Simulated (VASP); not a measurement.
# AlGa (Fm-3m) in VASP: notebook

The runs below take AlGa through relaxation of cell and atoms, single point, with PBE.

Program: VASP 6.6.1. These are calculated values, not measurements. Logs are shortened: lines on timing, memory, paths and dates and some standing lists are left out, and cuts for length are marked.

**1. The cell of the first run**

It takes space group Fm-3m (No. 225, cubic). Conventional cell: a = 5.380 Å, b = 5.380 Å, c = 5.380 Å, α = 90.00°, β = 90.00°, γ = 90.00°. Within 3.5 Å of Al (site symmetry m-3m) lie 6 Ga at 2.69 Å. Ga (site symmetry m-3m) has 6 Al at 2.69 Å within 3.5 Å.

The cell was generated, and may not be a known phase.

**2. Relaxation of cell and atoms, PBE**

Input file INCAR:

```
PREC = Accurate
ENCUT = 500
EDIFF = 1E-7
ISMEAR = 0
SIGMA = 0.1
LREAL = False
LASPH = True
NELM = 120
ALGO = Normal
ISIF = 3
LWAVE = False
LCHARG = False
GGA = PE
IBRION = 2
NSW = 100
EDIFFG = -0.01
GGA_COMPAT = False
NELMIN = 4
```

Input file KPOINTS:

```
Automatic mesh
0
Gamma
  18 18 18
```

Input file POSCAR:

```
AlGa
1.0
    0.0000000000      2.6900438710      2.6900438710
    2.6900438710      0.0000000000      2.6900438710
    2.6900438710      2.6900438710      0.0000000000
Al Ga
1 1
Direct
    0.5000000000      0.5000000000      0.5000000000
    0.0000000000      0.0000000000      0.0000000000
```

Potentials or basis: VASP PAW PBE potentials, release 64 (Al, Ga_d).

The run is started by

```console
$ cat potpaw_PBE.64/Al/POTCAR potpaw_PBE.64/Ga_d/POTCAR > POTCAR
$ mpirun -np 1 vasp_std > vasp.out
```

OUTCAR:

```text
PREC = Accurate
   ENCUT = 500
   EDIFF = 1E-7
   ISMEAR = 0
   LREAL = False
   LASPH = True
   NELM = 120
   ISIF = 3
   GGA = PE
   IBRION = 2
   NSW = 100
   EDIFFG = -0.01
   NELMIN = 4

 ion  position               nearest neighbor table
   1  0.500  0.500  0.500-   2 2.69   2 2.69   2 2.69   2 2.69   2 2.69   2 2.69
   2  0.000  0.000  0.000-   1 2.69   1 2.69   1 2.69   1 2.69   1 2.69   1 2.69

  LATTYP: Found a face centered cubic cell.
 ALAT       =     5.3800877420

  Lattice vectors:

 A1 = (   0.0000000000,   2.6900438710,   2.6900438710)
 A2 = (   2.6900438710,   0.0000000000,   2.6900438710)
 A3 = (   2.6900438710,   2.6900438710,   0.0000000000)

Analysis of symmetry for initial positions (statically):
=====================================================================
 Subroutine PRICEL returns:
 Original cell was already a primitive cell.

 Routine SETGRP: Setting up the symmetry group for a
 face centered cubic supercell.

 Subroutine GETGRP returns: Found 48 space group operations
 (whereof 48 operations were pure point group operations)
 out of a pool of 48 trial point group operations.

The static configuration has the point symmetry O_h .

Analysis of symmetry for dynamics (positions and initial velocities):
=====================================================================
 Subroutine PRICEL returns:
 Original cell was already a primitive cell.

 Routine SETGRP: Setting up the symmetry group for a
 face centered cubic supercell.

 Subroutine GETGRP returns: Found 48 space group operations
 (whereof 48 operations were pure point group operations)
 out of a pool of 48 trial point group operations.

The dynamic configuration has the point symmetry O_h .

 Subroutine INISYM returns: Found 48 space group operations
 (whereof 48 operations are pure point group operations),
 and found     1 'primitive' translations

----------------------------------------------------------------------------------------

                                     Primitive cell

  volume of cell :      38.9321

  direct lattice vectors                    reciprocal lattice vectors
     0.000000000  2.690043871  2.690043871    -0.185870575  0.185870575  0.185870575
     2.690043871  0.000000000  2.690043871     0.185870575 -0.185870575  0.185870575
     2.690043871  2.690043871  0.000000000     0.185870575  0.185870575 -0.185870575

  length of vectors
     3.804296526  3.804296526  3.804296526     0.321937279  0.321937279  0.321937279

  position of ions in fractional coordinates (direct lattice)
     0.500000000  0.500000000  0.500000000
     0.000000000  0.000000000  0.000000000

  ion indices of the primitive-cell ions
   primitive index   ion index
                 1           1
                 2           2

----------------------------------------------------------------------------------------

 KPOINTS: Automatic mesh

Automatic generation of k-mesh.
 Grid dimensions read from file:
 generate k-points for:   18   18   18

 Generating k-lattice:

  Cartesian coordinates                     Fractional coordinates (reciprocal lattice)
    -0.010326143  0.010326143  0.010326143     0.055555556  0.000000000  0.000000000
     0.010326143 -0.010326143  0.010326143     0.000000000  0.055555556  0.000000000
     0.010326143  0.010326143 -0.010326143     0.000000000  0.000000000  0.055555556

  Length of vectors
     0.017885404  0.017885404  0.017885404

  Shift w.r.t. Gamma in fractional coordinates (k-lattice)
     0.000000000  0.000000000  0.000000000

[... 52 lines left out ...]
   EDIFFG = -.1E-01   stopping-criterion for IOM
   NSW    =    100    number of steps for IOM
   IBRION =      2    ionic relax: 0-MD 1-quasi-New 2-CG
   NFREE  =      1    steps in history (QN), initial steepest desc. (CG)
   ISIF   =      3    stress and relaxation
   ISYM   =      2    0-nonsym 1-usesym 2-fastsym
   POTIM  = 0.5000    time-step for ionic-motion
   TEBEG  =    0.0;   TEEND  =   0.0 temperature during run
   PSTRESS=    0.0 pullay stress
   NELECT =      16.0000    total number of electrons
   NUPDOWN=      -1.0000    fix difference up-down
   EMIN   =  10.00;   EMAX   =-10.00  energy-range for DOS
   EFERMI =   0.00;   METHOD = LEGACY
   ISMEAR =     0;   SIGMA  =   0.10  broadening in eV -4-tet -1-fermi 0-gaus
   EFERMI_NEDOS =   21; number of points for ismear=-14 and -15
   IALGO  =     38    algorithm
   IMIX   =      4    mixing-type and parameters
     AMIX     =   0.40;   BMIX     =  1.00
     AMIX_MAG =   1.60;   BMIX_MAG =  1.00
  volume/ion in A,a.u.               =      19.47       131.36
  Fermi-wavevector in a.u.,A,eV,Ry     =   1.217154  2.300087 20.156533  1.481463
  Thomas-Fermi vector in A             =   2.352484
   LORBIT       =      0    0 simple, 1 ext, 2 COOP (PROOUT), +10 PAW based schemes
   GGA     = PE    functional components
   LHFCALC =     F    Hartree Fock is set to
   AEXX    =    0.0000 exact exchange contribution
   IVDW    =     0    specifies the selected vdW correction
   LEPSILON=     F    determine dielectric tensor
   LRPA    =     F    only Hartree local field effects (RPA)
 conjugate gradient relaxation of ions
 non-spin polarized calculation
 Gauss-broadening in eV      SIGMA  =   0.10
  energy-cutoff  :      500.00
  volume of cell :       38.93
 maximum number of plane-waves:      1004
   NGX = 13   NGY = 13   NGZ = 13

--------------------------------------- Ionic step        1  -------------------------------------------

 number of electron      15.9999995 magnetization

 Free energy of the ion-electron system (eV)
  ---------------------------------------------------
  ext. energy  EPLUGINS =         0.00000000
  ---------------------------------------------------
  free energy    TOTEN  =        -6.27169345 eV

  energy without entropy =       -6.26550462  energy(sigma->0) =       -6.26859904

------------------------ aborting loop because EDIFF is reached ----------------------------------------

  FORCE on cell =-STRESS in cart. coord.  units (eV):
  Direction    XX          YY          ZZ          XY          YZ          ZX
  --------------------------------------------------------------------------------------
  -------------------------------------------------------------------------------------
  Total        0.0849270      0.0849270      0.0849270     -0.0000000     -0.0000000     -0.0000000
  in kB        3.4950072      3.4950072      3.4950072     -0.0000000     -0.0000000     -0.0000000
  external PRESSURE =       3.4950072 kB  Pullay stress =       0.0000000 kB

 VOLUME and BASIS-vectors are now :
 -----------------------------------------------------------------------------
  energy-cutoff  :      500.00
  volume of cell :       38.93
      direct lattice vectors                 reciprocal lattice vectors
     0.000000000  2.690043871  2.690043871    -0.185870575  0.185870575  0.185870575
     2.690043871  0.000000000  2.690043871     0.185870575 -0.185870575  0.185870575
     2.690043871  2.690043871  0.000000000     0.185870575  0.185870575 -0.185870575

 POSITION                                       TOTAL-FORCE (eV/Angst)
 -----------------------------------------------------------------------------------
      2.69004      2.69004      2.69004         0.000000      0.000000      0.000000
      0.00000      0.00000      0.00000        -0.000000     -0.000000     -0.000000
 -----------------------------------------------------------------------------------
    total drift:                               -0.000000     -0.000000      0.000000

  FREE ENERGIE OF THE ION-ELECTRON SYSTEM (eV)
  ---------------------------------------------------
  free  energy   TOTEN  =        -6.2716934493 eV

  energy  without entropy=       -6.2655046211  energy(sigma->0) =       -6.26859904

--------------------------------------- Ionic step        2  -------------------------------------------

 number of electron      15.9999999 magnetization

 Free energy of the ion-electron system (eV)
  ---------------------------------------------------
  ext. energy  EPLUGINS =         0.00000000
  ---------------------------------------------------
  free energy    TOTEN  =        -6.27196117 eV

  energy without entropy =       -6.26571543  energy(sigma->0) =       -6.26883830

 E-fermi :   5.4470     XC(G=0): -10.1377

 val. band max:        5.4461446840   @ k =   0.2222   0.1111   0.0556
 cond. band min:       5.4505697597   @ k =  -0.2222   0.3333   0.1111
 fundamental gap:      0.0044250757
 Fermi energy:         5.4469800565

 k-point     1 :       0.0000    0.0000    0.0000
  band No.  band energies     occupation
      1      -9.2789      2.00000
      2      -9.2789      2.00000
      3      -9.2477      2.00000
      4      -9.2477      2.00000
      5      -9.2477      2.00000
      6      -4.8172      2.00000
      7       8.2387      0.00000
      8       8.2387      0.00000
      9       8.2387      0.00000
     10      11.0198      0.00000
     11      12.2560      0.00000
     12      12.2560      0.00000
[... 331 lines left out ...]
 k-point    24 :      -0.2222    0.0556    0.0000
  band No.  band energies     occupation
      1      -9.2853      2.00000
      2      -9.2829      2.00000
      3      -9.2482      2.00000
      4      -9.2353      2.00000
      5      -9.2323      2.00000
      6      -3.8948      2.00000
      7       3.8557      2.00000
      8       7.1028      0.00000
      9       8.4861      0.00000
     10      10.4452      0.00000
     11      11.1503      0.00000
     12      11.2955      0.00000

 [... further k-points ...]
[... 5 lines left out ...]
  --------------------------------------------------------------------------------------
  -------------------------------------------------------------------------------------
  Total        0.0031082      0.0031082      0.0031082      0.0000000      0.0000000     -0.0000000
  in kB        0.1271305      0.1271305      0.1271305      0.0000000      0.0000000     -0.0000000
  external PRESSURE =       0.1271305 kB  Pullay stress =       0.0000000 kB

 VOLUME and BASIS-vectors are now :
 -----------------------------------------------------------------------------
  energy-cutoff  :      500.00
  volume of cell :       39.17
      direct lattice vectors                 reciprocal lattice vectors
    -0.000000000  2.695554563  2.695554563    -0.185490588  0.185490588  0.185490588
     2.695554563 -0.000000000  2.695554563     0.185490588 -0.185490588  0.185490588
     2.695554563  2.695554563 -0.000000000     0.185490588  0.185490588 -0.185490588

 POSITION                                       TOTAL-FORCE (eV/Angst)
 -----------------------------------------------------------------------------------
      2.69555      2.69555      2.69555        -0.000000     -0.000000      0.000000
      5.39111      5.39111      5.39111         0.000000      0.000000     -0.000000
 -----------------------------------------------------------------------------------
    total drift:                                0.000000      0.000000      0.000000

  FREE ENERGIE OF THE ION-ELECTRON SYSTEM (eV)
  ---------------------------------------------------
  free  energy   TOTEN  =        -6.2719611724 eV

  energy  without entropy=       -6.2657154322  energy(sigma->0) =       -6.26883830

 reached required accuracy - stopping structural energy minimisation
```

Run time: 96 s. Hardware: 1 thread of Intel Xeon (Emerald Rapids), shared host; peak memory 0.23 GiB.

What came out:

```yaml
Free_energy: -6.2720 eV
Relaxed_volume: 19.59 Å³/atom
Relaxed_cell: a = 3.812 Å, b = 3.812 Å, c = 3.812 Å, α = 60.00°, β = 60.00°, γ = 60.00°
Space_group_after_relaxing_to_0.1_Å: Fm-3m (No. 225)
Energy_gained_by_relaxing: 0.1 meV/atom
Ionic_steps: 2
Pressure_after_relaxing: 0.0 GPa
Band_gap_on_the_k_mesh: zero (bands 8 and 9 overlap by 5.52 eV)
```

Step by step:
```tsv
step	energy change (eV)	largest force (eV/Å)	pressure (GPa)	volume (Å³)
1	0.0000	0.0000	0.35	38.93
2	-0.0003	0.0000	0.01	39.17
```

Final structure:
```xyz
2
Lattice="0.0000 2.6956 2.6956 2.6956 0.0000 2.6956 2.6956 2.6956 0.0000" Properties=species:S:1:pos:R:3 pbc="T T T"
Al    2.6956    2.6956    2.6956
Ga    5.3911    5.3911    5.3911
```

(Part 1 of 2 ends here.)

The gap in the log of VASP goes by the Fermi energy; the results here count the filled bands.